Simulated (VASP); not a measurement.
# CaHBr: single point with PBE

The system is CaHBr.

```
Ca H Br
1.0
     3.92304   -0.00531   -0.00471
    -0.00531    3.87855    0.00963
    -0.00966    0.01975    7.88983
Ca H Br
2 2 2
Direct
  0.01283 0.51077 0.13959
  0.52859 0.00813 0.85739
  0.01906 0.99776 0.99766
  0.49903 0.47237 0.99268
  0.03103 0.48983 0.67842
  0.50668 0.03673 0.33523
```

```json
{
  "Program": "VASP 6.6.1",
  "Task": "single point",
  "Functional": "PBE",
  "Potentials or basis": "VASP PAW PBE potentials, release 64 (Ca_sv, H, Br)",
  "Cutoff": "400 eV",
  "k mesh": "5 × 5 × 3, shifted",
  "Occupations": "fermi-dirac, width 0.0569 eV",
  "Spin": "no spin polarisation",
  "Dipole correction": "no",
  "k mesh for the DOS": "8 × 8 × 5",
  "Occupations for the DOS": "tetrahedron",
  "Further INCAR settings": "ALGO = Normal; EDIFF = 1e-06"
}
```

- Valence electrons inside the program's atomic spheres: Ca 8.11, 8.13; H 0.57; Br 4.89, 4.88

Levels at points of the mesh, in eV from the valence-band top:
| k point | band 14 | band 15 | band 16 | band 17 | band 18 | band 19 | band 20 | band 21 | band 22 |
| --- | --- | --- | --- | --- | --- | --- | --- | --- | --- |
| (0.00, 0.00, 0.00) | -1.11 | -1.05 | -0.97 | -0.65 | -0.55 | 4.26 | 4.28 | 4.84 | 4.90 |
| (0.50, 0.00, 0.00) | -2.14 | -0.82 | -0.63 | -0.46 | -0.43 | 4.37 | 4.52 | 4.87 | 4.92 |
| (0.00, 0.50, 0.00) | -2.07 | -0.90 | -0.70 | -0.48 | -0.43 | 4.40 | 4.56 | 4.79 | 4.92 |
| (0.50, 0.50, 0.00) | -1.90 | -1.73 | -1.52 | -1.48 | -1.26 | 3.64 | 3.85 | 6.36 | 6.37 |

Wall time 3 min on 1 thread of Intel(R) Xeon(R) Platinum 8375C CPU @ 2.90GHz (Ice Lake) (shared host), peak memory 0.4 GiB.
